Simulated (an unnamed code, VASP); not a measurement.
## Na4BI: VASP beside the unnamed code

```
CELL_PARAMETERS angstrom
0.00000 4.48045 4.48045
4.48045 0.00000 4.48045
4.48045 4.48045 0.00000
ATOMIC_POSITIONS crystal
Na 0.87916 0.37361 0.37361
Na 0.37361 0.37361 0.37361
Na 0.37361 0.87916 0.37361
Na 0.37361 0.37361 0.87916
B 0.00000 0.00000 0.00000
I 0.75000 0.75000 0.75000
```

Alike in both runs: functional PBE; k mesh 8 × 8 × 8; occupations gaussian, width 0.1 eV; no spin polarisation.

The unnamed code relaxed the structure, and its values are those at the end. VASP's run is a single point on that final structure, the one shown.

|  | VASP | unnamed code |
| --- | --- | --- |
| version | VASP 6.6.1 | unnamed code |
| potentials or method | VASP PAW PBE potentials, release 64 (Na_pv, B, I) | scalar-relativistic, plane waves, PAW |
| plane-wave cutoff (eV) | 520 | 420 |
| valence electrons in the cell | 38 | 56 |

```csv
,VASP,unnamed code,unnamed code less VASP
gap on the k mesh at the Fermi level (eV),none,none,-
pressure (GPa),0.0,0.0,0.00
```

A gap of «none» marks a metal or a gap that the smearing closes. With one functional, cell and mesh, what is left measures potentials, basis and numerics. VASP's potentials hold 38 valence electrons a cell and the unnamed code's 56, so a difference there can come from the potentials and not from the codes.

Spin-orbit coupling is off throughout.

How long it took:

|  | VASP | unnamed code |
| --- | --- | --- |
| wall time | not given | 30 s |
| run on | 1 core | 1 thread |
| processor | virtual AMD Turin | Arm Neoverse V2 |
| launch command | `mpirun -np 1 vasp_std > vasp.out` | `dft run input.yaml --threads 1 --pin off --max-ram 2048MiB --backend cpu --events-out ev --progress --plain --runs-dir out` |

Each time is that of a single run on a host shared with other jobs, which can slow it. The unnamed code's time covers its whole relaxation, of 2 steps. The unnamed code was a development build.
